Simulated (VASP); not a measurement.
Write the native input for VASP 6.6.1 that does the following.

```
Task                   : single point
Functional             : PBE
Potentials or basis    : VASP PAW PBE potentials, release 64 (Cr_pv)
Cutoff                 : 520 eV
k mesh                 : 22 × 22 × 22
Occupations            : gaussian, width 0.05 eV
Spin                   : no spin polarisation
Dipole correction      : no
Further INCAR settings : ALGO = Normal; EDIFF = 1e-07; NBANDS = 12
```

The structure of Cr lies in POSCAR:

```
Cr
1.0
   -1.4145522798      1.4145522798      1.4145522798
    1.4145522798     -1.4145522798      1.4145522798
    1.4145522798      1.4145522798     -1.4145522798
Cr
1
Direct
    0.0000000000      0.0000000000      0.0000000000
```

This cell differs from its parent crystal: volume scaled by 0.980.

These files were run (other wordings do the same):

INCAR

```
  ALGO = Normal
  EDIFF = 1E-7
  ENCUT = 520
  GGA = PE
  ISIF = 2
  ISMEAR = 0
  LASPH = T
  LCHARG = T
  LELF = T
  LREAL = F
  LVHAR = T
  LWAVE = F
  NBANDS = 12
  NELM = 80
  PREC = Accurate
  SIGMA = 0.05
```

KPOINTS

```
k-points
0
Gamma
  22 22 22
```

Potentials or basis: VASP PAW PBE potentials, release 64 (Cr_pv).

Command:

```sh
$ cat potpaw_PBE.64/Cr_pv/POTCAR > POTCAR
$ mpirun -np 1 vasp_std > vasp.out
```

Results of the run:

| Quantity | Value |
| --- | --- |
| Pressure | 4.9 GPa |
| Band gap on the k mesh | zero (band 6 reaches 13.77 eV, above the bottom of band 7 at 10.32 eV) |

Caveat: the run has no spin polarisation.

Run time: 14 s on 1 thread of Intel(R) Xeon(R) 6975P-C (Granite Rapids) (shared host), peak memory 0.15 GiB.
